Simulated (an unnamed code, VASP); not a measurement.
LiGaI2 in VASP and in the unnamed code

```xyz
8
Lattice="-4.4651 -0.0176 -0.0018 0.0317 7.6881 0.0010 2.2242 -1.2733 -7.4722" Properties=species:S:1:pos:R:3 pbc="T T T"
Li    0.0198    5.1249   -3.7418
Li   -2.2233    1.2687   -3.7197
Ga   -2.2130    3.8277    0.0116
Ga   -0.0043    0.0061   -0.0073
I    -2.2218    3.8336   -5.4167
I    -0.0215   -0.0095   -5.3969
I    -2.2067    6.4012   -2.0651
I     0.0266    2.5741   -2.0835
```

Change from the starting cell: cell x2, atoms moved at random (sigma 0.05 Å) and cell strained at random (1.5 %), then relaxed without symmetry.

Alike in both runs: functional PBE; k mesh 4 × 2 × 4; occupations gaussian, width 0.1 eV; no spin polarisation.

The unnamed code relaxed the structure, and its values are those at the end. VASP's run is a single point on that final structure, the one shown.

|  | VASP | unnamed code |
| --- | --- | --- |
| version | VASP 6.6.1 | unnamed code |
| potentials or method | VASP PAW PBE potentials, release 64 (Li_sv, Ga_d, I), cutoff 520 eV | scalar-relativistic, plane waves, PAW |
| valence electrons in the cell | 60 | 100 |

VASP gave:

- gap on the k mesh at the Fermi level (eV): 2.06
- least direct gap on the mesh (eV): 2.06
- rms of the force components (eV/Å): 0.008

Problem. What did the unnamed code give for the same quantities?

Solution. gap on the k mesh at the Fermi level (eV): 2.07; least direct gap on the mesh (eV): 2.07; rms of the force components (eV/Å): 0.007.

The functional is the same, so the differences come from potentials, cutoffs and numerics. VASP's potentials hold 60 valence electrons a cell and the unnamed code's 100, so a difference there can come from the potentials and not from the codes.

Spin-orbit coupling is off throughout. Noted on VASP's run: the cutoff is short for stress, so the pressure is rough.

Time and hardware:

|  | VASP | unnamed code |
| --- | --- | --- |
| wall time | not given | 95 s |
| run on | 1 core | 1 thread |
| processor | Intel Xeon Platinum 8488C (Sapphire Rapids) | Intel Xeon 6975P-C (Granite Rapids) |
| launch command | `mpirun -np 1 vasp_std > vasp.out` | `dft run input.yaml --threads 1 --pin off --max-ram 2560MiB --backend cpu --events-out ev --progress --plain --runs-dir out` |

Each time is that of a single run on a shared host, so it is rough. The unnamed code's time covers its whole relaxation, of 4 steps. The unnamed code was a development build.
